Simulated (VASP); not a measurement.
# InAs (F-43m) in VASP: further runs

The runs below take InAs through relaxation of cell and atoms, single point, with PBEsol+D3(BJ).

All numbers are computed with VASP 6.6.1; they aren't measurements. Logs are shortened: lines on timing, memory, paths and dates and some standing lists are left out, and cuts for length are marked.

### Step 1. The cell of the first run

The structure is cubic, space group F-43m (No. 216). Conventional cell: a = 5.644 Å, b = 5.644 Å, c = 5.644 Å, α = 90.00°, β = 90.00°, γ = 90.00°. Within 3.2 Å of In (site symmetry -43m) lie 4 As at 2.44 Å. As (site symmetry -43m) has 4 In at 2.44 Å within 3.2 Å.

### Step 2. Relaxation of cell and atoms, PBEsol+D3(BJ), target pressure 18.75 GPa, at which the enthalpy is minimised

INCAR

```
SYSTEM = InAs
PREC     = Accurate       ! precision mode
ENCUT    = 500            ! plane-wave cutoff, eV
EDIFF    = 1E-7           ! SCF threshold, eV
ISMEAR   = 0              ! smearing method
SIGMA    = 0.02           ! smearing width, eV
LREAL    = .FALSE.        ! projectors in reciprocal space
LASPH    = .TRUE.         ! aspherical terms in the spheres
NELM     = 120            ! most SCF steps
ALGO     = Normal         ! electronic algorithm
ISIF     = 3              ! what is computed and relaxed
LWAVE    = .FALSE.        ! write WAVECAR
LCHARG   = .FALSE.        ! write CHGCAR
GGA      = PS             ! functional
IVDW     = 12             ! dispersion correction
IBRION   = 2              ! ionic algorithm
NSW      = 70             ! ionic steps
EDIFFG   = -0.004         ! ionic threshold
PSTRESS  = 187.5        
GGA_COMPAT= .FALSE.      
NELMIN   = 4
```

KPOINTS

```
regular mesh
0
G
  10 10 10
  0 0 0
```

POSCAR

```
InAs
1.0
    0.0000000000      2.8218688545      2.8218688545
    2.8218688545      0.0000000000      2.8218688545
    2.8218688545      2.8218688545      0.0000000000
In As
1 1
Direct
    0.0000000000      0.0000000000      0.0000000000
    0.2500000000      0.2500000000      0.2500000000
```

Potentials or basis: VASP PAW PBE potentials, release 64 (In_d, As).

On the command line:

```bash
$ cat potpaw_PBE.64/In_d/POTCAR potpaw_PBE.64/As/POTCAR > POTCAR
$ mpirun -np 1 vasp_std > vasp.out
```

OUTCAR:

```text
SYSTEM = InAs
   PREC = Accurate
   ENCUT = 500
   EDIFF = 1E-7
   ISMEAR = 0
   LREAL = .FALSE.
   LASPH = .TRUE.
   NELM = 120
   ISIF = 3
   GGA = PS
   IVDW = 12
   IBRION = 2
   NSW = 70
   EDIFFG = -0.004
   PSTRESS = 187.5
   NELMIN = 4
 IVDW          = 12

 ion  position               nearest neighbor table
   1  0.000  0.000  0.000-   2 2.44   2 2.44   2 2.44   2 2.44
   2  0.250  0.250  0.250-   1 2.44   1 2.44   1 2.44   1 2.44

  LATTYP: Found a face centered cubic cell.
 ALAT       =     5.6437377090

  Lattice vectors:

 A1 = (   0.0000000000,   2.8218688545,   2.8218688545)
 A2 = (   2.8218688545,   0.0000000000,   2.8218688545)
 A3 = (   2.8218688545,   2.8218688545,   0.0000000000)

Analysis of symmetry for initial positions (statically):
=====================================================================
 Subroutine PRICEL returns:
 Original cell was already a primitive cell.

 Routine SETGRP: Setting up the symmetry group for a
 face centered cubic supercell.

 Subroutine GETGRP returns: Found 24 space group operations
 (whereof 24 operations were pure point group operations)
 out of a pool of 48 trial point group operations.

The static configuration has the point symmetry T_d .

Analysis of symmetry for dynamics (positions and initial velocities):
=====================================================================
 Subroutine PRICEL returns:
 Original cell was already a primitive cell.

 Routine SETGRP: Setting up the symmetry group for a
 face centered cubic supercell.

 Subroutine GETGRP returns: Found 24 space group operations
 (whereof 24 operations were pure point group operations)
 out of a pool of 48 trial point group operations.

The dynamic configuration has the point symmetry T_d .

 Subroutine INISYM returns: Found 24 space group operations
 (whereof 24 operations are pure point group operations),
 and found     1 'primitive' translations

----------------------------------------------------------------------------------------

                                     Primitive cell

  volume of cell :      44.9408

  direct lattice vectors                    reciprocal lattice vectors
     0.000000000  2.821868854  2.821868854    -0.177187540  0.177187540  0.177187540
     2.821868854  0.000000000  2.821868854     0.177187540 -0.177187540  0.177187540
     2.821868854  2.821868854  0.000000000     0.177187540  0.177187540 -0.177187540

  length of vectors
     3.990725205  3.990725205  3.990725205     0.306897821  0.306897821  0.306897821

  position of ions in fractional coordinates (direct lattice)
     0.000000000  0.000000000  0.000000000
     0.250000000  0.250000000  0.250000000

  ion indices of the primitive-cell ions
   primitive index   ion index
                 1           1
                 2           2

[... 69 lines left out ...]
   ENCUT  =  500.0 eV  36.75 Ry    6.06 a.u.   7.28  7.28  7.28*2*pi/ulx,y,z
   NELM   =    120;   NELMIN=  4; NELMDL= -5     # of ELM steps
   EDIFF  = 0.1E-06   stopping-criterion for ELM
   LREAL  =      F    real-space projection
   EDIFFG = -.4E-02   stopping-criterion for IOM
   NSW    =     70    number of steps for IOM
   IBRION =      2    ionic relax: 0-MD 1-quasi-New 2-CG
   NFREE  =      1    steps in history (QN), initial steepest desc. (CG)
   ISIF   =      3    stress and relaxation
   ISYM   =      2    0-nonsym 1-usesym 2-fastsym
   POTIM  = 0.5000    time-step for ionic-motion
   TEBEG  =    0.0;   TEEND  =   0.0 temperature during run
   PSTRESS=  187.5 pullay stress
   NELECT =      18.0000    total number of electrons
   NUPDOWN=      -1.0000    fix difference up-down
   EMIN   =  10.00;   EMAX   =-10.00  energy-range for DOS
   EFERMI =   0.00;   METHOD = LEGACY
   ISMEAR =     0;   SIGMA  =   0.02  broadening in eV -4-tet -1-fermi 0-gaus
   EFERMI_NEDOS =   21; number of points for ismear=-14 and -15
   IALGO  =     38    algorithm
   IMIX   =      4    mixing-type and parameters
     AMIX     =   0.40;   BMIX     =  1.00
     AMIX_MAG =   1.60;   BMIX_MAG =  1.00
  volume/ion in A,a.u.               =      22.47       151.64
  Fermi-wavevector in a.u.,A,eV,Ry     =   1.206754  2.280435 19.813564  1.456256
  Thomas-Fermi vector in A             =   2.342412
   LORBIT       =      0    0 simple, 1 ext, 2 COOP (PROOUT), +10 PAW based schemes
   GGA     = PS    functional components
   LHFCALC =     F    Hartree Fock is set to
   AEXX    =    0.0000 exact exchange contribution
   IVDW    =    12    specifies the selected vdW correction
   LEPSILON=     F    determine dielectric tensor
   LRPA    =     F    only Hartree local field effects (RPA)
 conjugate gradient relaxation of ions
 non-spin polarized calculation
 Gauss-broadening in eV      SIGMA  =   0.02
  energy-cutoff  :      500.00
  volume of cell :       44.94
 maximum number of plane-waves:      1159
 NGX is ok and might be reduce to    30

--------------------------------------- Ionic step        1  -------------------------------------------

 number of electron      17.9999993 magnetization

 Free energy of the ion-electron system (eV)
  ---------------------------------------------------
  ext. energy  EPLUGINS =         0.00000000
  ---------------------------------------------------
  free energy    TOTEN  =        -7.85650388 eV

  energy without entropy =       -7.85650388  energy(sigma->0) =       -7.85650388

------------------------ aborting loop because EDIFF is reached ----------------------------------------

 Edisp (eV)   -0.77495

 E8    (eV) :    -0.5322
[... 75 lines left out ...]
--------------------------------------- Ionic step        3  -------------------------------------------

 number of electron      17.9999993 magnetization

 Free energy of the ion-electron system (eV)
  ---------------------------------------------------
  ext. energy  EPLUGINS =         0.00000000
  ---------------------------------------------------
  free energy    TOTEN  =        -7.86652357 eV

  energy without entropy =       -7.86652357  energy(sigma->0) =       -7.86652357

 E-fermi :   6.8997     XC(G=0): -10.2113

 val. band max:        6.7368434666   @ k =   0.0000   0.0000   0.0000
 cond. band min:       7.4847276134   @ k =   0.0000   0.0000   0.0000
 fundamental gap:      0.7478841468
 Fermi energy:         6.8997468191

 k-point     1 :       0.0000    0.0000    0.0000
  band No.  band energies     occupation
      1      -8.2243      2.00000
      2      -8.2243      2.00000
      3      -8.2243      2.00000
      4      -7.9820      2.00000
      5      -7.9820      2.00000
      6      -6.7247      2.00000
      7       6.7368      2.00000
      8       6.7368      2.00000
      9       6.7368      2.00000
     10       7.4847      0.00000
     11      10.6103      0.00000
     12      10.6103      0.00000
     13      10.6103      0.00000
[... 354 lines left out ...]
  band No.  band energies     occupation
      1      -8.5315      2.00000
      2      -8.1036      2.00000
      3      -8.0970      2.00000
      4      -8.0468      2.00000
      5      -7.9483      2.00000
      6      -4.6023      2.00000
      7       1.1022      2.00000
      8       3.7395      2.00000
      9       4.0965      2.00000
     10       8.4129      0.00000
     11       9.5745      0.00000
     12      14.0971      0.00000
     13      14.8565      0.00000

 [... further k-points ...]

------------------------ aborting loop because EDIFF is reached ----------------------------------------

 Edisp (eV)   -0.77368

 E8    (eV) :    -0.5313
[... 29 lines left out ...]
  energy  without entropy=       -8.6402040425  energy(sigma->0) =       -8.64020404

  enthalpy is  TOTEN    =        -3.3721698397 eV   P V=        5.2680342028

 reached required accuracy - stopping structural energy minimisation
```

CONTCAR:

```text
InAs
   1.00000000000000
     0.0000000000000000    2.8234231213177114    2.8234231213177114
     2.8234231213177114    0.0000000000000000    2.8234231213177114
     2.8234231213177114    2.8234231213177114   -0.0000000000000000
  In              As
     1     1
Direct
     0.0000000000000000    0.0000000000000000    0.0000000000000000
     0.2500000000000000    0.2500000000000000    0.2500000000000000

  0.00000000E+00  0.00000000E+00  0.00000000E+00
  0.00000000E+00  0.00000000E+00  0.00000000E+00
```

Run time: 79 s. Hardware: 1 thread of Intel Xeon 8481C, shared host; peak memory 0.2 GiB.

What came out:

- Free energy: -8.6402 eV
- Relaxed volume: 22.51 Å³/atom
- Relaxed cell: a = 3.993 Å, b = 3.993 Å, c = 3.993 Å, α = 60.00°, β = 60.00°, γ = 60.00°
- Space group after relaxing (to 0.1 Å): F-43m (No. 216)
- Energy change on relaxing (the run minimises the enthalpy): -4.4 meV/atom
- Ionic steps: 3
- Pressure after relaxing: 18.8 GPa
- Band gap on the k mesh: 0.75 eV
- Dispersion energy per atom: -0.387 eV

The path:
```csv
step,energy change (eV),largest force (eV/Å),pressure (GPa),volume (Å³)
1,0.0000,0.0000,18.99,44.94
2,-0.0251,0.0000,18.32,45.16
3,-0.0087,0.0000,18.76,45.02
```

Final structure:
```
CELL_PARAMETERS angstrom
0.00000 2.82342 2.82342
2.82342 0.00000 2.82342
2.82342 2.82342 0.00000
ATOMIC_POSITIONS crystal
In 0.00000 0.00000 0.00000
As 0.25000 0.25000 0.25000
```

Levels at points of the mesh, in eV from the valence-band top:
| k point | band 6 | band 7 | band 8 | band 9 | band 10 | band 11 | band 12 | band 13 |
| --- | --- | --- | --- | --- | --- | --- | --- | --- |
| (0.00, 0.00, 0.00) | -13.46 | 0.00 | 0.00 | 0.00 | 0.75 | 3.87 | 3.87 | 3.87 |
| (0.50, 0.00, 0.00) | -11.20 | -7.07 | -1.36 | -1.36 | 1.32 | 4.66 | 4.66 | 6.77 |
| (0.50, 0.50, 0.00) | -10.42 | -6.92 | -3.15 | -3.15 | 1.02 | 1.88 | 10.53 | 10.69 |

Caveat: the cell is relaxed towards a set pressure, so the run minimises the enthalpy, not the energy; semilocal functionals underestimate gaps, and a narrow one can read as zero; the PAW data sets were made with another functional, which shifts forces and pressure a little; spin-orbit coupling is left out, which moves the levels of the heavy elements. A k mesh can miss the band edges.

### Step 3. Single point, PBEsol+D3(BJ)

INCAR

```
SYSTEM = InAs
ALGO = Normal
EDIFF = 1E-6
ENCUT = 500
GGA = PS
GGA_COMPAT = .False.
ISIF = 2
ISMEAR = 0
IVDW = 12
LASPH = .True.
LCHARG = .False.
LREAL = .False.
LWAVE = .False.
NBANDS = 16
NELM = 120
PREC = Accurate
SIGMA = 0.02
```

KPOINTS

```
k-points
0
Gamma
  10 10 10
  0 0 0
```

POSCAR is that of step 2.

Potentials or basis: VASP PAW PBE potentials, release 64 (In_d, As).

On the command line:

```bash
$ cat potpaw_PBE.64/In_d/POTCAR potpaw_PBE.64/As/POTCAR > POTCAR
$ mpirun -np 1 vasp_std > vasp.out
```

It took 25 s on 1 thread of Intel Xeon 8481C, shared host; peak memory 0.2 GiB.

Results (log left out):

| Quantity | Value |
| --- | --- |
| Free energy | -8.6315 eV |
| Pressure | 19.0 GPa |
| Band gap on the k mesh | 0.76 eV |
| Dispersion energy per atom | -0.387 eV |

Levels at points of the mesh, in eV from the valence-band top:
```
           k point  band 7  band 8  band 9  band 10  band 11  band 12
(0.00, 0.00, 0.00)    0.00    0.00    0.00     0.76     3.87     3.87
(0.50, 0.00, 0.00)   -7.08   -1.36   -1.36     1.33     4.66     4.66
(0.50, 0.50, 0.00)   -6.92   -3.16   -3.16     1.02     1.88    10.55
```

Caveat: the cell stands under pressure; semilocal functionals underestimate gaps, and a narrow one can read as zero; the PAW data sets were made with another functional, which shifts forces and pressure a little; spin-orbit coupling is left out, which moves the levels of the heavy elements. A k mesh can miss the band edges.

(Continued in part 2 of 2.)

The gap in the log of VASP goes by the Fermi energy; the results here count the filled bands.